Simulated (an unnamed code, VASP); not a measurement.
**Two plane-wave programs on Sr3Os**

INCAR

```
SYSTEM = Sr3Os
ALGO = Fast ; EDIFF = 1E-6
EDIFFG = -0.04 ; ENCUT = 600
GGA = PE ; IBRION = 2
ISIF = 3 ; ISMEAR = 0
LASPH = .TRUE. ; LCHARG = .FALSE.
LREAL = .FALSE. ; LWAVE = .FALSE.
NELM = 80 ; NSW = 90
PREC = Accurate ; SIGMA = 0.1
```

Contents of KPOINTS:

```
k-points
0
G
  4 4 4
  0 0 0
```

File POSCAR:

```
Sr3Os
1.0
    4.7517003175      0.0000000000      0.0000000000
    0.0000000000      4.7517003175      0.0000000000
    0.0000000000      0.0000000000      4.7028594703
Sr Os
3 1
Direct
    0.0000000000      0.5000000000      0.5000000000
    0.5000000000      0.0000000000      0.5000000000
    0.5000000000      0.5000000000      0.0000000000
    0.0000000000      0.0000000000      0.0000000000
```

Input for the unnamed code:

```yaml
crystal:
  lattice:
    - [4.7517003175, 0.0, 0.0]
    - [0.0, 4.7517003175, 0.0]
    - [0.0, 0.0, 4.7028594703]
  atoms:
    - { symbol: Sr, position: [0.0, 0.5, 0.5] }
    - { symbol: Sr, position: [0.5, 0.0, 0.5] }
    - { symbol: Sr, position: [0.5, 0.5, 0.0] }
    - { symbol: Os, position: [0.0, 0.0, 0.0] }
basis:
  ecutwfc: 420
kpoints:
  mp_grid: { grid: [4, 4, 4] }
hamiltonian:
  xc: pbe
scf:
  occupations: { method: gaussian, width: 0.1 }
  lower_state_search: "off"
output:
  forces: true
  stress: true
  eigenvalues: true
relax:
  adjacent_minimum: "off"
  f_tol: 0.04
  max_steps: 70
  cell: { stress_tol: 0.4 }
```

Alike in both runs: task relaxation of cell and atoms; functional PBE; k mesh 4 × 4 × 4; occupations gaussian, width 0.1 eV; no spin polarisation.

```csv
,VASP,unnamed code
version,VASP 6.6.1,unnamed code
potentials or method,"VASP PAW PBE potentials, release 64 (Sr_sv, Os), cutoff 600 eV","scalar-relativistic, plane waves, PAW"
valence electrons in the cell,38,46
```

|  | VASP | unnamed code | unnamed code less VASP |
| --- | --- | --- | --- |
| gap on the k mesh at the Fermi level, each at its own relaxed structure (eV) | none | none | - |
| relaxed volume (Å³/atom) | 31.40 | 31.09 | -0.308 |
| relaxed cell length with the largest relative difference (Å) | 5.020 | 4.996 | -0.0244 |

A gap of «none» marks a metal or a gap that the smearing closes. VASP's potentials hold 38 valence electrons a cell and the unnamed code's 46, so a difference there can come from the potentials and not from the codes.

Spin-orbit coupling is off throughout. Noted on VASP's run: the volume moved by over 15 %.

Cost of the runs:

|  | unnamed code | VASP |
| --- | --- | --- |
| wall time | 13 s | not given |
| run on | 1 thread | 1 core |
| processor | Arm Neoverse V1 | Intel Xeon 8259CL |
| launch command | `dft run input.yaml --threads 1 --pin off --max-ram 2560MiB --backend cpu --events-out ev --progress --plain --runs-dir out` | `mpirun -np 1 vasp_std > vasp.out` |

Each run was timed once on a host shared with other jobs, which can slow it. The unnamed code's time covers its whole relaxation, of 4 steps. The unnamed code was a development build. These times show the scale of the cost.
